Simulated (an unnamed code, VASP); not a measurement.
## ZnS in VASP and in the unnamed code

Contents of INCAR:

```
SYSTEM = ZnS
PREC = Accurate
ENCUT = 520
EDIFF = 1E-6
ISMEAR = 0
SIGMA = 0.05
LREAL = .FALSE.
LASPH = .TRUE.
NELM = 150
ALGO = Normal
ISIF = 2
LWAVE = .FALSE.
LCHARG = .FALSE.
ISPIN = 2
MAGMOM = 0.2 0.2 0.2 0.2 0.2 0.2 0.2 0.2 0.2 0.2 0.2 0.2 0.2 0.2
LORBIT = 11
GGA = PE
NBANDS = 80
```

KPOINTS

```
Automatic mesh
0
G
  1 1 1
  0 0 0
```

POSCAR

```
ZnS
1.0
   14.3000000000      0.0000000000      0.0000000000
    0.0000000000     13.2000000000      0.0000000000
    0.0000000000      0.0000000000     16.2000000000
Zn S
7 7
Direct
    0.5060927847      0.4620573195      0.3828549409
    0.4484232700      0.4436903277      0.6944262381
    0.3576710616      0.6243570972      0.3903282784
    0.5884349983      0.6795345471      0.3472890956
    0.5474258785      0.3902914090      0.5464313560
    0.3155911960      0.5318785892      0.5599633942
    0.7064305666      0.5480977794      0.4309795042
    0.4061355350      0.4060402220      0.4783410257
    0.2535762211      0.6532177723      0.4789539473
    0.6495952142      0.3966571810      0.4241130202
    0.7190858886      0.7092307914      0.4076340265
    0.5905096220      0.3930510895      0.6755607032
    0.4684124372      0.5986769587      0.2948111583
    0.3081575304      0.4996123093      0.6937042561
```

Input for the unnamed code:

```yaml
crystal:
  lattice:
    - [14.3, 0.0, 0.0]
    - [0.0, 13.2, 0.0]
    - [0.0, 0.0, 16.2]
  atoms:
    - { symbol: Zn, position: [0.5060927847, 0.4620573195, 0.3828549409], spin: 0.2 }
    - { symbol: Zn, position: [0.44842327, 0.4436903277, 0.6944262381], spin: 0.2 }
    - { symbol: Zn, position: [0.3576710616, 0.6243570972, 0.3903282784], spin: 0.2 }
    - { symbol: Zn, position: [0.5884349983, 0.6795345471, 0.3472890956], spin: 0.2 }
    - { symbol: Zn, position: [0.5474258785, 0.390291409, 0.546431356], spin: 0.2 }
    - { symbol: Zn, position: [0.315591196, 0.5318785892, 0.5599633942], spin: 0.2 }
    - { symbol: Zn, position: [0.7064305666, 0.5480977794, 0.4309795042], spin: 0.2 }
    - { symbol: S, position: [0.406135535, 0.406040222, 0.4783410257], spin: 0.2 }
    - { symbol: S, position: [0.2535762211, 0.6532177723, 0.4789539473], spin: 0.2 }
    - { symbol: S, position: [0.6495952142, 0.396657181, 0.4241130202], spin: 0.2 }
    - { symbol: S, position: [0.7190858886, 0.7092307914, 0.4076340265], spin: 0.2 }
    - { symbol: S, position: [0.590509622, 0.3930510895, 0.6755607032], spin: 0.2 }
    - { symbol: S, position: [0.4684124372, 0.5986769587, 0.2948111583], spin: 0.2 }
    - { symbol: S, position: [0.3081575304, 0.4996123093, 0.6937042561], spin: 0.2 }
basis:
  ecutwfc: 420
kpoints:
  mp_grid: { grid: [1, 1, 1] }
hamiltonian:
  xc: pbe
scf:
  occupations: { method: gaussian, width: 0.05 }
  lower_state_search: "off"
  mixing: { preconditioner: kerker_dos }
output:
  forces: true
  eigenvalues: true
magnetization:
  spin_polarized: true
```

Alike in both runs: task single point; functional PBE; k mesh 1 × 1 × 1; occupations gaussian, width 0.05 eV; collinear spin.

|  | VASP | unnamed code |
| --- | --- | --- |
| version | VASP 6.6.1 | unnamed code |
| potentials or method | VASP PAW PBE potentials, release 64 (Zn, S) | scalar-relativistic, plane waves, PAW |
| plane-wave cutoff (eV) | 520 | 420 |
| valence electrons in the cell | 126 | 126 |

VASP gave:

```
gap on the k mesh at the Fermi level (eV) : 1.70
rms of the force components (eV/Å)        : 0.014
net moment per atom (μB)                  : 0.00
```

Problem. Which values does the unnamed code return?

Solution. gap on the k mesh at the Fermi level (eV): 1.70; rms of the force components (eV/Å): 0.004; net moment per atom (μB): 0.00.

Atom by atom the forces differ by 0.014 eV/Å (rms over components). The unnamed code's warnings: seeded moment not kept.

Cost of the runs:

|  | VASP | unnamed code |
| --- | --- | --- |
| wall time | not given | 11 s |
| run on | 1 core | 4 threads |
| processor | AMD EPYC 7R43 (Zen 3) | Intel Xeon 6975P-C (Granite Rapids) |
| launch command | `mpirun -np 1 vasp_gam > vasp.out` | `dft run input.yaml --threads 4 --pin off --max-ram 11264MiB --backend cpu --events-out ev --progress --plain --runs-dir out` |

Each time is that of a single run on a shared host, so it is rough. A run may also have computed things that aren't shown. The unnamed code was a development build.
